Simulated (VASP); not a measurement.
Wanted: the native input for a VASP 6.6.1 run.

| Property | Result |
| --- | --- |
| Task | single point |
| Functional | PBE |
| Dispersion | D3(BJ) |
| Potentials or basis | VASP PAW PBE potentials, release 64 (S, Mo_sv, F, C, H) |
| Cutoff | 520 eV |
| k mesh | 3 × 3 × 1 |
| Occupations | gaussian, width 0.05 eV |
| Spin | no spin polarisation |
| Dipole correction | yes |
| Further INCAR settings | LREAL = Auto; ALGO = Normal; EDIFF = 1e-07; NBANDS = 76 |

The structure of Mo4H2CS8F2 lies in POSCAR:

```
Mo4H2CS8F2
1.0
    6.3058975174      0.0000000000      0.0000000000
   -3.1529487587      5.4610674438      0.0000000000
    0.0000000000      0.0000000000     22.9389323976
S Mo F C H
8 4 2 1 2
Direct
    0.6666666667      0.3333333333      0.3487520632
    0.6666666667      0.8333333333      0.3487520632
    0.1666666667      0.3333333333      0.3487520632
    0.1666666667      0.8333333333      0.3487520632
    0.6667856850      0.3334557730      0.4855275638
    0.6667703248      0.8332407073      0.4855131762
    0.1666326288      0.3333905450      0.4855456389
    0.1664934629      0.8331543501      0.4852141685
    0.3334590516      0.1669541528      0.4171409708
    0.3334746113      0.6665187394      0.4171060091
    0.8333488248      0.1666708763      0.4171449636
    0.8330751052      0.6665161616      0.4170572027
    0.2953433066      1.1652222927      0.6293695040
    0.4942650418      0.9570385291      0.6269374207
    0.2735301142      0.9405928684      0.6393101146
    0.1340960169      0.8063728626      0.6096132220
    0.2321488840      0.8948635227      0.6857602052
```

One way to write it, as run:

INCAR

```
SYSTEM = Mo4H2CS8F2
PREC = Accurate
ENCUT = 520
EDIFF = 1E-7
ISMEAR = 0
SIGMA = 0.05
LREAL = Auto
LASPH = .TRUE.
NELM = 100
ALGO = Normal
ISIF = 2
LWAVE = .FALSE.
LCHARG = .FALSE.
LDIPOL = .TRUE.
IDIPOL = 3
DIPOL = 0.5 0.5 0.482
GGA = PE
IVDW = 12
NBANDS = 76
```

KPOINTS

```
Automatic mesh
0
G
  3 3 1
  0 0 0
```

Potentials or basis: VASP PAW PBE potentials, release 64 (S, Mo_sv, F, C, H).

The run is started by

```bash
$ cat potpaw_PBE.64/S/POTCAR potpaw_PBE.64/Mo_sv/POTCAR potpaw_PBE.64/F/POTCAR potpaw_PBE.64/C/POTCAR potpaw_PBE.64/H/POTCAR > POTCAR
$ mpirun -np 1 vasp_std > vasp.out
```

It gave:

| Item | Value |
| --- | --- |
| Largest force | 0.413 eV/Å |
| Band gap on the k mesh | 1.78 eV |
| Dispersion energy per atom | -0.238 eV |

It took 11 min on 1 thread of Intel(R) Xeon(R) 6975P-C (Granite Rapids), with other jobs on the host, peak memory 0.92 GiB.
